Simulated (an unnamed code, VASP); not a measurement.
Hf4H3: VASP beside the unnamed code

```
Hf H
1.0
     4.59735    0.00000    0.00000
     0.00000    4.59735    0.00000
     0.00000    0.00000    4.68955
Hf H
4 3
Direct
  0.25614 0.25614 0.26073
  0.74386 0.74386 0.26073
  0.74386 0.25614 0.73927
  0.25614 0.74386 0.73927
  0.00000 0.00000 0.00000
  0.00000 0.00000 0.50000
  0.50000 0.50000 0.00000
```

Change from the starting cell: species swapped into the Ti4H3 type (P-42m, No. 111).

Alike in both runs: functional PBE; k mesh 8 × 8 × 8; occupations gaussian, width 0.1 eV; no spin polarisation.

The unnamed code relaxed the structure, and its values are those at the end. VASP's run is a single point on that final structure, the one shown.

```csv
,VASP,unnamed code
version,VASP 6.6.1,unnamed code
potentials or method,"VASP PAW PBE potentials, release 64 (Hf_pv, H)","scalar-relativistic, plane waves, PAW"
plane-wave cutoff (eV),520,420
valence electrons in the cell,43,107
```

```tsv
	VASP	unnamed code	unnamed code less VASP
gap on the k mesh at the Fermi level (eV)	none	none	-
pressure (GPa)	-0.6	0.0	+0.62
rms of the force components (eV/Å)	0.002	0.003	+0.0011
```

A gap of «none» marks a metal or a gap that the smearing closes. The functional is the same, so the differences come from potentials, cutoffs and numerics. VASP's potentials hold 43 valence electrons a cell and the unnamed code's 107, so a difference there can come from the potentials and not from the codes. The unnamed code's warnings: eigensolver not converged, forces off the residual converged image.

Neither program's run includes spin-orbit coupling.

Run times:

|  | VASP | unnamed code |
| --- | --- | --- |
| wall time | not given | 221 s |
| run on | 1 core | 1 thread |
| processor | Intel Xeon 8259CL | AMD EPYC 7R43 (Zen 3) |
| launch command | `mpirun -np 1 vasp_std > vasp.out` | `dft run input.yaml --threads 1 --pin off --max-ram 2560MiB --backend cpu --events-out ev --progress --plain --runs-dir out` |

Each run was timed once on a shared host, so it is rough. The unnamed code's time covers its whole relaxation, of 4 steps. The unnamed code was a development build.
